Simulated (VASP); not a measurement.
# Si (Pm-3m) in VASP: further runs

The runs below take Si through single point, with PBEsol, PBE.

Everything below comes from runs of VASP 6.6.1. Logs are shortened: lines on timing, memory, paths and dates and some standing lists are left out, and cuts for length are marked.

## 1. The cell of the first run

Symmetry: Pm-3m, No. 221, cubic system. Conventional cell: a = 2.532 Å, b = 2.532 Å, c = 2.532 Å, α = 90.00°, β = 90.00°, γ = 90.00°. Si (site symmetry m-3m) has 6 Si at 2.53 Å within 3.3 Å.

This isn't the form of Si at room conditions, which is diamond.

## 2. Single point, PBEsol

INCAR reads:

```
SYSTEM = Si
PREC     = Accurate       ! precision mode
ENCUT    = 500            ! plane-wave cutoff, eV
EDIFF    = 1E-6           ! SCF threshold, eV
ISMEAR   = -1             ! smearing method
SIGMA    = 0.03           ! smearing width, eV
LREAL    = .False.        ! projectors in reciprocal space
LASPH    = .True.         ! aspherical terms in the spheres
NELM     = 120            ! most SCF steps
ALGO     = Normal         ! electronic algorithm
ISIF     = 2              ! what is computed and relaxed
LWAVE    = .False.        ! write WAVECAR
LCHARG   = .True.         ! write CHGCAR
GGA      = PS             ! functional
LELF     = .True.         ! ELF
LVHAR    = .True.       
NBANDS   = 8              ! bands
GGA_COMPAT= .False.
```

KPOINTS reads:

```
regular mesh
0
Gamma
  14 14 14
  0 0 0
```

POSCAR reads:

```
Si
1.0
    2.5323493578      0.0000000000      0.0000000000
    0.0000000000      2.5323493578      0.0000000000
    0.0000000000      0.0000000000      2.5323493578
Si
1
Direct
    0.0000000000      0.0000000000      0.0000000000
```

Potentials or basis: VASP PAW PBE potentials, release 64 (Si).

The run is started by

```sh
$ cat potpaw_PBE.64/Si/POTCAR > POTCAR
$ mpirun -np 1 vasp_std > vasp.out
```

OUTCAR:

```text
SYSTEM = Si
   PREC = Accurate
   ENCUT = 500
   EDIFF = 1E-6
   ISMEAR = -1
   LREAL = .False.
   LASPH = .True.
   NELM = 120
   ISIF = 2
   GGA = PS

 ion  position               nearest neighbor table
   1  0.000  0.000  0.000-

  LATTYP: Found a simple cubic cell.
 ALAT       =     2.5323493578

  Lattice vectors:

 A1 = (   2.5323493578,   0.0000000000,   0.0000000000)
 A2 = (   0.0000000000,   2.5323493578,   0.0000000000)
 A3 = (   0.0000000000,   0.0000000000,   2.5323493578)

Analysis of symmetry for initial positions (statically):
=====================================================================
 Subroutine PRICEL returns:
 Original cell was already a primitive cell.

 Routine SETGRP: Setting up the symmetry group for a
 simple cubic supercell.

 Subroutine GETGRP returns: Found 48 space group operations
 (whereof 48 operations were pure point group operations)
 out of a pool of 48 trial point group operations.

The static configuration has the point symmetry O_h .

Analysis of symmetry for dynamics (positions and initial velocities):
=====================================================================
 Subroutine PRICEL returns:
 Original cell was already a primitive cell.

 Routine SETGRP: Setting up the symmetry group for a
 simple cubic supercell.

 Subroutine GETGRP returns: Found 48 space group operations
 (whereof 48 operations were pure point group operations)
 out of a pool of 48 trial point group operations.

The dynamic configuration has the point symmetry O_h .

 Subroutine INISYM returns: Found 48 space group operations
 (whereof 48 operations are pure point group operations),
 and found     1 'primitive' translations

----------------------------------------------------------------------------------------

                                     Primitive cell

  volume of cell :      16.2394

  direct lattice vectors                    reciprocal lattice vectors
     2.532349358  0.000000000  0.000000000     0.394890222  0.000000000  0.000000000
     0.000000000  2.532349358  0.000000000     0.000000000  0.394890222  0.000000000
     0.000000000  0.000000000  2.532349358     0.000000000  0.000000000  0.394890222

  length of vectors
     2.532349358  2.532349358  2.532349358     0.394890222  0.394890222  0.394890222

  position of ions in fractional coordinates (direct lattice)
     0.000000000  0.000000000  0.000000000

[... 69 lines left out ...]
   ISPIN  =      1    spin polarized calculation?
   LNONCOLLINEAR =      F non collinear calculations
   LSORBIT =      F    spin-orbit coupling
   LASPH  =      T    aspherical Exc in radial PAW
   ENCUT  =  500.0 eV  36.75 Ry    6.06 a.u.   4.62  4.62  4.62*2*pi/ulx,y,z
   NELM   =    120;   NELMIN=  2; NELMDL= -5     # of ELM steps
   EDIFF  = 0.1E-05   stopping-criterion for ELM
   LREAL  =      F    real-space projection
   EDIFFG = 0.1E-04   stopping-criterion for IOM
   NSW    =      0    number of steps for IOM
   IBRION =     -1    ionic relax: 0-MD 1-quasi-New 2-CG
   NFREE  =      0    steps in history (QN), initial steepest desc. (CG)
   ISIF   =      2    stress and relaxation
   ISYM   =      2    0-nonsym 1-usesym 2-fastsym
   POTIM  = 0.5000    time-step for ionic-motion
   TEBEG  =    0.0;   TEEND  =   0.0 temperature during run
   PSTRESS=    0.0 pullay stress
   NELECT =       4.0000    total number of electrons
   NUPDOWN=      -1.0000    fix difference up-down
   EMIN   =  10.00;   EMAX   =-10.00  energy-range for DOS
   EFERMI =   0.00;   METHOD = LEGACY
   ISMEAR =    -1;   SIGMA  =   0.03  broadening in eV -4-tet -1-fermi 0-gaus
   EFERMI_NEDOS =   21; number of points for ismear=-14 and -15
   IALGO  =     38    algorithm
   IMIX   =      4    mixing-type and parameters
     AMIX     =   0.40;   BMIX     =  1.00
     AMIX_MAG =   1.60;   BMIX_MAG =  1.00
  volume/ion in A,a.u.               =      16.24       109.59
  Fermi-wavevector in a.u.,A,eV,Ry     =   1.026214  1.939263 14.328498  1.053115
  Thomas-Fermi vector in A             =   2.160095
   LORBIT       =      0    0 simple, 1 ext, 2 COOP (PROOUT), +10 PAW based schemes
   GGA     = PS    functional components
   LHFCALC =     F    Hartree Fock is set to
   AEXX    =    0.0000 exact exchange contribution
   IVDW    =     0    specifies the selected vdW correction
   LEPSILON=     F    determine dielectric tensor
   LRPA    =     F    only Hartree local field effects (RPA)
 non-spin polarized calculation
  energy-cutoff  :      500.00
  volume of cell :       16.24
 maximum number of plane-waves:       437
   NGX =  9   NGY =  9   NGZ =  9

 number of electron       4.0000000 magnetization

 Free energy of the ion-electron system (eV)
  ---------------------------------------------------
  ext. energy  EPLUGINS =         0.00000000
  ---------------------------------------------------
  free energy    TOTEN  =        -5.48968070 eV

  energy without entropy =       -5.48924760  energy(sigma->0) =       -5.48946415

 E-fermi :   8.2074     XC(G=0): -10.6830

 val. band max:        8.1102231976   @ k =   0.5000   0.4286   0.2857
 cond. band min:       8.2284289844   @ k =   0.5000   0.5000   0.4286
 fundamental gap:      0.1182057868
 Fermi energy:         8.2074017378

 k-point     1 :       0.0000    0.0000    0.0000
  band No.  band energies     occupation
      1      -4.9907      2.00000
      2      15.6398      0.00000
      3      15.6398      0.00000
      4      15.8357      0.00000
      5      15.8357      0.00000
      6      15.8357      0.00000
      7      23.6905      0.00000
      8      32.8547      0.00000
[... 243 lines left out ...]
 k-point    24 :       0.3571    0.2143    0.0000
  band No.  band energies     occupation
      1      -1.2302      2.00000
      2       5.2122      2.00000
      3      11.1282      0.00000
      4      17.8089      0.00000
      5      18.8520      0.00000
      6      22.1461      0.00000
      7      25.3987      0.00000
      8      27.9131      0.00000

 [... further k-points ...]
[... 5 lines left out ...]
  --------------------------------------------------------------------------------------
  -------------------------------------------------------------------------------------
  Total       -0.2232606     -0.2232606     -0.2232606     -0.0000000     -0.0000000      0.0000000
  in kB      -22.0268196    -22.0268196    -22.0268196     -0.0000000     -0.0000000      0.0000000
  external PRESSURE =     -22.0268196 kB  Pullay stress =       0.0000000 kB

 VOLUME and BASIS-vectors are now :
 -----------------------------------------------------------------------------
  energy-cutoff  :      500.00
  volume of cell :       16.24
      direct lattice vectors                 reciprocal lattice vectors
     2.532349358  0.000000000  0.000000000     0.394890222  0.000000000  0.000000000
     0.000000000  2.532349358  0.000000000     0.000000000  0.394890222  0.000000000
     0.000000000  0.000000000  2.532349358     0.000000000  0.000000000  0.394890222

 POSITION                                       TOTAL-FORCE (eV/Angst)
 -----------------------------------------------------------------------------------
      0.00000      0.00000      0.00000         0.000000      0.000000      0.000000
 -----------------------------------------------------------------------------------
    total drift:                               -0.000000      0.000000      0.000000

  FREE ENERGIE OF THE ION-ELECTRON SYSTEM (eV)
  ---------------------------------------------------
  free  energy   TOTEN  =        -5.4896806992 eV

  energy  without entropy=       -5.4892476024  energy(sigma->0) =       -5.48946415
```

It took 6.2 s on 1 thread of Intel Xeon 6975P-C (Granite Rapids), shared host; peak memory 0.12 GiB.

Results:

- Free energy: -5.4897 eV
- Pressure: -2.2 GPa
- Band gap on the k mesh: zero (bands 2 and 3 overlap by 10.32 eV)

Levels at points of the mesh, in eV from the Fermi level:
```csv
k point,band 1,band 2,band 3,band 4,band 5
"(0.00, 0.00, 0.00)",-13.20,7.43,7.43,7.63,7.63
"(0.50, 0.00, 0.00)",-8.60,-6.56,10.06,11.00,11.00
"(0.50, 0.50, 0.00)",-3.49,-2.89,-2.89,1.41,14.24
"(0.50, 0.50, 0.50)",0.54,0.54,0.54,3.50,5.08
```

Caveat: the PAW data sets were made with another functional, which shifts forces and pressure a little.

## 3. Single point, PBE

INCAR reads:

```
SYSTEM = Si
PREC = Accurate
ENCUT = 500
EDIFF = 1E-6
ISMEAR = -1
SIGMA = 0.03
LREAL = .FALSE.
LASPH = .TRUE.
NELM = 120
ALGO = Normal
ISIF = 2
LWAVE = .FALSE.
LCHARG = .TRUE.
GGA = PE
LELF = .TRUE.
LVHAR = .TRUE.
NBANDS = 8
GGA_COMPAT = .FALSE.
```

KPOINTS reads:

```
regular mesh
0
G
  14 14 14
  0 0 0
```

POSCAR is that of step 2.

Potentials or basis: VASP PAW PBE potentials, release 64 (Si).

The run is started by

```sh
$ cat potpaw_PBE.64/Si/POTCAR > POTCAR
$ mpirun -np 1 vasp_std > vasp.out
```

It took 6.2 s on 1 thread of Intel Xeon 6975P-C (Granite Rapids), shared host; peak memory 0.12 GiB.

The run converged. Its results:

```
Free energy            : -5.0796 eV
Pressure               : 0.0 GPa
Band gap on the k mesh : zero (bands 2 and 3 overlap by 10.31 eV)
```

Levels at points of the mesh, in eV from the Fermi level:
```
           k point  band 1  band 2  band 3  band 4  band 5
(0.00, 0.00, 0.00)  -13.19    7.43    7.43    7.65    7.65
(0.50, 0.00, 0.00)   -8.61   -6.52   10.04   11.01   11.01
(0.50, 0.50, 0.00)   -3.50   -2.88   -2.88    1.49   14.27
(0.50, 0.50, 0.50)    0.53    0.53    0.53    3.49    5.12
```

The gap in the log of VASP goes by the Fermi energy; the results here count the filled bands.